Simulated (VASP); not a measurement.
Crystal: AlNi3.

```
Al Ni
1.0
     0.00000    2.76774    2.76774
     2.76774    0.00000    2.76774
     2.76774    2.76774    0.00000
Al Ni
1 3
Direct
  0.50000 0.50000 0.50000
  0.25000 0.25000 0.25000
  0.00000 0.00000 0.00000
  0.75000 0.75000 0.75000
```

Base run:

```yaml
Program: VASP 6.6.1
Functional: LDA
Potentials_or_basis: VASP PAW LDA potentials, release 64 (Al, Ni)
Cutoff: 520 eV
k_mesh: 14 × 14 × 14
Occupations: gaussian, width 0.15 eV
Spin: collinear spin, ferromagnetic start
Starting_moments: "[0.0, 0.25, 0.25, 0.25] μB"
Fixed_moment: 0.75 μB
```

Its results: pressure 0.9 GPa; site moments Al +0.01; Ni +0.21, +0.30 (each value once) μB.

The run is repeated on the same cell with these changes: fixed moment from 0.75 μB to 2.625 μB; moments at the start from [0.0, 0.25, 0.25, 0.25] to [0.0, 0.88, 0.88, 0.88]. What comes out?

Pressure 6.1 GPa; site moments Al +0.04; Ni +0.76, +0.90 (each value once) μB.

Caveats: the total moment is fixed, so each spin has its own Fermi level and the state may be an excited one; the cell stands under pressure (at least some runs).

Timing: of two timed runs behind this (LDA single point; inputs of 4 atoms), the shorter took 4.7 min of wall time and the longer 8.4 min, on one MPI rank of Intel Xeon 8259CL or Intel Xeon Platinum 8559C (Emerald Rapids). Launch command: `mpirun -np 1 vasp_std > vasp.out`. The hosts were shared with other jobs, which can slow a run.
